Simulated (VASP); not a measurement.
A run of VASP 6.6.1:

File INCAR:

```
PREC = Accurate ; ENCUT = 600
EDIFF = 1E-6 ; ISMEAR = 1
SIGMA = 0.0587 ; LREAL = F
LASPH = T ; NELM = 120
ALGO = Normal ; ISIF = 2
LWAVE = F ; LCHARG = F
GGA = PE ; NBANDS = 53
GGA_COMPAT = F
```

KPOINTS

```
Automatic mesh
0
Gamma
  5 5 5
```

File POSCAR:

```
Ba2PbWO6
1.0
    0.0000000000      4.2118880000      4.2118880000
    4.2118880000      0.0000000000      4.2118880000
    4.2118880000      4.2118880000      0.0000000000
Ba W O Pb
2 1 6 1
Direct
    0.2500000000      0.2500000000      0.2500000000
    0.7500000000      0.7500000000      0.7500000000
    0.0000000000      0.0000000000      0.0000000000
    0.7682000000      0.2318000000      0.2318000000
    0.2318000000      0.7682000000      0.2318000000
    0.2318000000      0.7682000000      0.7682000000
    0.7682000000      0.2318000000      0.7682000000
    0.2318000000      0.2318000000      0.7682000000
    0.7682000000      0.7682000000      0.2318000000
    0.5000000000      0.5000000000      0.5000000000
```

Potentials or basis: VASP PAW PBE potentials, release 64 (Ba_sv, W_sv, O, Pb_d).

Launch:

```sh
$ cat potpaw_PBE.64/Ba_sv/POTCAR potpaw_PBE.64/W_sv/POTCAR potpaw_PBE.64/O/POTCAR potpaw_PBE.64/Pb_d/POTCAR > POTCAR
$ mpirun -np 1 vasp_std > vasp.out
```

Hardware: 1 thread of Intel(R) Xeon(R) Processor (Emerald Rapids) (shared host).

**Question.** Estimate the wall time of this run.

**Answer.** Run time: 2.4 min on 1 thread of Intel(R) Xeon(R) Processor (Emerald Rapids), with other jobs on the host, peak memory 0.38 GiB. Counts: scf iterations 16, k points 10.
